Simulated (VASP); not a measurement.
# GaP (Imm2) in VASP: relaxation of the atoms with PBEsol

Aim: the relaxation of the atoms of GaP with PBEsol.

Program: VASP 6.6.1. These are calculated values, not measurements. Logs are shortened: lines on timing, memory, paths and dates and some standing lists are left out, and cuts for length are marked.

### 1 The cell of the first run

It takes space group Imm2 (No. 44, orthorhombic). The conventional cell has a = 3.826 Å, b = 3.884 Å, c = 5.493 Å, α = 90.00°, β = 90.00°, γ = 90.00°. Ga (site symmetry mm2) has 4 P at 2.36 to 2.37 Å within 3.1 Å. P (site symmetry mm2) has 4 Ga at 2.36 to 2.37 Å within 3.1 Å.

### 2 Relaxation of the atoms, PBEsol (strained cell)

Contents of INCAR:

```
SYSTEM = GaP
PREC = Accurate
ENCUT = 450
EDIFF = 1E-7
ISMEAR = 0
SIGMA = 0.02
LREAL = .FALSE.
LASPH = .TRUE.
NELM = 120
ALGO = Normal
ISIF = 2
LWAVE = .FALSE.
LCHARG = .FALSE.
GGA = PS
IBRION = 2
NSW = 60
EDIFFG = -0.002
GGA_COMPAT = .FALSE.
NELMIN = 4
```

Contents of KPOINTS:

```
regular mesh
0
G
  8 8 8
  0 0 0
```

Contents of POSCAR:

```
GaP
1.0
   -0.0206136681      2.7258034364      2.7464171046
    2.7258034364     -0.0206136681      2.7464171046
    2.7051897683      2.7051897683      0.0000000000
Ga P
1 1
Direct
   -0.0010690363     -0.0010690363      0.0010690363
    0.2510690363      0.2510690363      0.2489309637
```

Potentials or basis: VASP PAW PBE potentials, release 64 (Ga_d, P).

Run with:

```
cat potpaw_PBE.64/Ga_d/POTCAR potpaw_PBE.64/P/POTCAR > POTCAR
mpirun -np 1 vasp_std > vasp.out
```

OUTCAR:

```text
SYSTEM = GaP
   PREC = Accurate
   ENCUT = 450
   EDIFF = 1E-7
   ISMEAR = 0
   LREAL = .FALSE.
   LASPH = .TRUE.
   NELM = 120
   ISIF = 2
   GGA = PS
   IBRION = 2
   NSW = 60
   EDIFFG = -0.002
   NELMIN = 4

 ion  position               nearest neighbor table
   1  0.999  0.999  0.001-   2 2.36   2 2.36   2 2.37   2 2.37
   2  0.251  0.251  0.249-   1 2.36   1 2.36   1 2.37   1 2.37

  LATTYP: Found a body centered orthorhombic cell.
 ALAT       =     3.8257160591
 B/A-ratio  =     1.0152400902
 C/A-ratio  =     1.4357663047

  Lattice vectors:

 A1 = (   0.0206136681,  -2.7258034364,  -2.7464171046)
 A2 = (  -0.0206136681,   2.7258034364,  -2.7464171046)
 A3 = (   2.7258034364,  -0.0206136681,   2.7464171046)

Analysis of symmetry for initial positions (statically):
=====================================================================
 Subroutine PRICEL returns:
 Original cell was already a primitive cell.

 Routine SETGRP: Setting up the symmetry group for a
 body centered orthorhombic supercell.

 Subroutine GETGRP returns: Found  4 space group operations
 (whereof  4 operations were pure point group operations)
 out of a pool of  8 trial point group operations.

The static configuration has the point symmetry C_2v.

Analysis of symmetry for dynamics (positions and initial velocities):
=====================================================================
 Subroutine PRICEL returns:
 Original cell was already a primitive cell.

 Routine SETGRP: Setting up the symmetry group for a
 body centered orthorhombic supercell.

 Subroutine GETGRP returns: Found  4 space group operations
 (whereof  4 operations were pure point group operations)
 out of a pool of  8 trial point group operations.

The dynamic configuration has the point symmetry C_2v.

 Subroutine INISYM returns: Found  4 space group operations
 (whereof  4 operations are pure point group operations),
 and found     1 'primitive' translations

----------------------------------------------------------------------------------------

                                     Primitive cell

  volume of cell :      40.8094

  direct lattice vectors                    reciprocal lattice vectors
    -0.020613668  2.725803436  2.746417105    -0.182055377  0.182055377  0.182055376
     2.725803436 -0.020613668  2.746417105     0.182055377 -0.182055377  0.182055376
     2.705189768  2.705189768  0.000000000     0.184829917  0.184829917 -0.182055376

  length of vectors
     3.869526613  3.869526613  3.825716059     0.315329162  0.315329162  0.318540981

  position of ions in fractional coordinates (direct lattice)
     0.998930964  0.998930964  0.001069036
     0.251069036  0.251069036  0.248930964

  ion indices of the primitive-cell ions
   primitive index   ion index
                 1           1
                 2           2

----------------------------------------------------------------------------------------

 KPOINTS: regular mesh

Automatic generation of k-mesh.
 Grid dimensions read from file:
 generate k-points for:    8    8    8

 Generating k-lattice:

  Cartesian coordinates                     Fractional coordinates (reciprocal lattice)
    -0.022756922  0.022756922  0.022756922     0.125000000  0.000000000  0.000000000
     0.022756922 -0.022756922  0.022756922     0.000000000  0.125000000  0.000000000
     0.023103740  0.023103740 -0.022756922     0.000000000  0.000000000  0.125000000

  Length of vectors
[... 63 lines left out ...]
   POTIM  = 0.5000    time-step for ionic-motion
   TEBEG  =    0.0;   TEEND  =   0.0 temperature during run
   PSTRESS=    0.0 pullay stress
   NELECT =      18.0000    total number of electrons
   NUPDOWN=      -1.0000    fix difference up-down
   EMIN   =  10.00;   EMAX   =-10.00  energy-range for DOS
   EFERMI =   0.00;   METHOD = LEGACY
   ISMEAR =     0;   SIGMA  =   0.02  broadening in eV -4-tet -1-fermi 0-gaus
   EFERMI_NEDOS =   21; number of points for ismear=-14 and -15
   IALGO  =     38    algorithm
   IMIX   =      4    mixing-type and parameters
     AMIX     =   0.40;   BMIX     =  1.00
     AMIX_MAG =   1.60;   BMIX_MAG =  1.00
  volume/ion in A,a.u.               =      20.40       137.70
  Fermi-wavevector in a.u.,A,eV,Ry     =   1.246174  2.354928 21.129170  1.552950
  Thomas-Fermi vector in A             =   2.380363
   LORBIT       =      0    0 simple, 1 ext, 2 COOP (PROOUT), +10 PAW based schemes
   GGA     = PS    functional components
   LHFCALC =     F    Hartree Fock is set to
   AEXX    =    0.0000 exact exchange contribution
   IVDW    =     0    specifies the selected vdW correction
   LEPSILON=     F    determine dielectric tensor
   LRPA    =     F    only Hartree local field effects (RPA)
 conjugate gradient relaxation of ions
 non-spin polarized calculation
 Gauss-broadening in eV      SIGMA  =   0.02
  energy-cutoff  :      450.00
  volume of cell :       40.81
 maximum number of plane-waves:       903
   NGX = 13   NGY = 13   NGZ = 13

--------------------------------------- Ionic step        1  -------------------------------------------

 number of electron      18.0000013 magnetization

 Free energy of the ion-electron system (eV)
  ---------------------------------------------------
  ext. energy  EPLUGINS =         0.00000000
  ---------------------------------------------------
  free energy    TOTEN  =        -9.91577890 eV

  energy without entropy =       -9.91577890  energy(sigma->0) =       -9.91577890

------------------------ aborting loop because EDIFF is reached ----------------------------------------

  FORCE on cell =-STRESS in cart. coord.  units (eV):
  Direction    XX          YY          ZZ          XY          YZ          ZX
  --------------------------------------------------------------------------------------
  -------------------------------------------------------------------------------------
  Total       -0.2930444     -0.2930444     -0.4419699      0.2527108      0.0000000      0.0000000
  in kB      -11.5049111    -11.5049111    -17.3517195      9.9214144      0.0000000      0.0000000
  external PRESSURE =     -13.4538472 kB  Pullay stress =       0.0000000 kB

 VOLUME and BASIS-vectors are now :
 -----------------------------------------------------------------------------
  energy-cutoff  :      450.00
  volume of cell :       40.81
      direct lattice vectors                 reciprocal lattice vectors
    -0.020613668  2.725803436  2.746417105    -0.182055377  0.182055377  0.182055376
     2.725803436 -0.020613668  2.746417105     0.182055377 -0.182055377  0.182055376
     2.705189768  2.705189768  0.000000000     0.184829917  0.184829917 -0.182055376

 POSITION                                       TOTAL-FORCE (eV/Angst)
 -----------------------------------------------------------------------------------
      2.70519      2.70519      5.48696         0.000000      0.000000      0.007207
      1.35259      1.35259      1.37908        -0.000000     -0.000000     -0.007207
 -----------------------------------------------------------------------------------
    total drift:                               -0.000000     -0.000000     -0.000001

  FREE ENERGIE OF THE ION-ELECTRON SYSTEM (eV)
  ---------------------------------------------------
  free  energy   TOTEN  =        -9.9157789040 eV

  energy  without entropy=       -9.9157789040  energy(sigma->0) =       -9.91577890

--------------------------------------- Ionic step        2  -------------------------------------------

 number of electron      18.0000013 magnetization

 Free energy of the ion-electron system (eV)
  ---------------------------------------------------
  ext. energy  EPLUGINS =         0.00000000
  ---------------------------------------------------
  free energy    TOTEN  =        -9.91578161 eV

  energy without entropy =       -9.91578161  energy(sigma->0) =       -9.91578161

 E-fermi :   4.6471     XC(G=0):  -9.9848

 val. band max:        4.5599392465   @ k =   0.0000   0.0000   0.0000
 cond. band min:       5.9724950372   @ k =  -0.0000  -0.0000   0.5000
 fundamental gap:      1.4125557908
 Fermi energy:         4.6470514627

 k-point     1 :       0.0000    0.0000    0.0000
  band No.  band energies     occupation
      1     -10.0427      2.00000
      2     -10.0408      2.00000
      3     -10.0400      2.00000
      4      -9.9434      2.00000
      5      -9.9424      2.00000
      6      -7.9765      2.00000
      7       4.4435      2.00000
      8       4.4557      2.00000
      9       4.5599      2.00000
     10       6.1612      0.00000
     11       8.2217      0.00000
     12       8.3363      0.00000
     13       8.4009      0.00000
[... 354 lines left out ...]
  band No.  band energies     occupation
      1     -10.0850      2.00000
      2     -10.0246      2.00000
      3     -10.0220      2.00000
      4      -9.9503      2.00000
      5      -9.9367      2.00000
      6      -7.2637      2.00000
      7       1.1607      2.00000
      8       3.3228      2.00000
      9       3.4156      2.00000
     10       7.3618      0.00000
     11       8.3745      0.00000
     12       9.9935      0.00000
     13      10.0949      0.00000

 [... further k-points ...]

------------------------ aborting loop because EDIFF is reached ----------------------------------------

  FORCE on cell =-STRESS in cart. coord.  units (eV):
  Direction    XX          YY          ZZ          XY          YZ          ZX
  --------------------------------------------------------------------------------------
  -------------------------------------------------------------------------------------
  Total       -0.2926923     -0.2926923     -0.4415201      0.2574944      0.0000000      0.0000000
  in kB      -11.4910888    -11.4910888    -17.3340613     10.1092202      0.0000000      0.0000000
  external PRESSURE =     -13.4387463 kB  Pullay stress =       0.0000000 kB

 VOLUME and BASIS-vectors are now :
 -----------------------------------------------------------------------------
  energy-cutoff  :      450.00
  volume of cell :       40.81
      direct lattice vectors                 reciprocal lattice vectors
    -0.020613668  2.725803436  2.746417105    -0.182055377  0.182055377  0.182055376
     2.725803436 -0.020613668  2.746417105     0.182055377 -0.182055377  0.182055376
     2.705189768  2.705189768  0.000000000     0.184829917  0.184829917 -0.182055376

 POSITION                                       TOTAL-FORCE (eV/Angst)
 -----------------------------------------------------------------------------------
      2.70519      2.70519      5.48731         0.000000      0.000000      0.000586
      1.35259      1.35259      1.37873        -0.000000     -0.000000     -0.000586
 -----------------------------------------------------------------------------------
    total drift:                               -0.000000     -0.000000     -0.000029

  FREE ENERGIE OF THE ION-ELECTRON SYSTEM (eV)
  ---------------------------------------------------
  free  energy   TOTEN  =        -9.9157816062 eV

  energy  without entropy=       -9.9157816062  energy(sigma->0) =       -9.91578161

 reached required accuracy - stopping structural energy minimisation
```

Run time: 1.8 min. Hardware: 1 thread of Oxide Virtual Turin-like, shared host; peak memory 0.15 GiB.

What came out:

```yaml
Free_energy: -9.9158 eV
Energy_gained_by_relaxing: 0.0 meV/atom
Ionic_steps: 2
Pressure_after_relaxing: -1.3 GPa
Band_gap_on_the_k_mesh: 1.41 eV (least direct gap 1.60 eV)
```

Stress tensor (GPa, compression positive):
```
-1.15  1.01  0.00
 1.01 -1.15  0.00
 0.00  0.00 -1.73
```

Final structure:
```
CELL_PARAMETERS angstrom
-0.02061 2.72580 2.74642
2.72580 -0.02061 2.74642
2.70519 2.70519 0.00000
ATOMIC_POSITIONS crystal
Ga 0.99899 0.99899 0.00101
P 0.25101 0.25101 0.24899
```

Levels at points of the mesh, in eV from the valence-band top:
| k point | band 6 | band 7 | band 8 | band 9 | band 10 | band 11 | band 12 | band 13 |
| --- | --- | --- | --- | --- | --- | --- | --- | --- |
| (0.00, 0.00, 0.00) | -12.54 | -0.12 | -0.10 | 0.00 | 1.60 | 3.66 | 3.78 | 3.84 |
| (0.50, 0.00, 0.00) | -10.51 | -6.74 | -1.21 | -1.10 | 1.56 | 4.57 | 4.67 | 8.04 |
| (0.50, 0.50, 0.00) | -9.60 | -6.88 | -2.81 | -2.63 | 1.44 | 1.76 | 10.39 | 10.45 |
| (0.00, 0.00, 0.50) | -10.44 | -6.71 | -1.24 | -1.22 | 1.41 | 4.54 | 4.54 | 7.96 |
| (0.50, 0.00, 0.50) | -9.56 | -6.83 | -2.78 | -2.77 | 1.44 | 1.63 | 10.37 | 10.40 |

Caveat: the cell differs from its parent crystal (strained cell); the PAW data sets were made with another functional, which shifts forces and pressure a little.
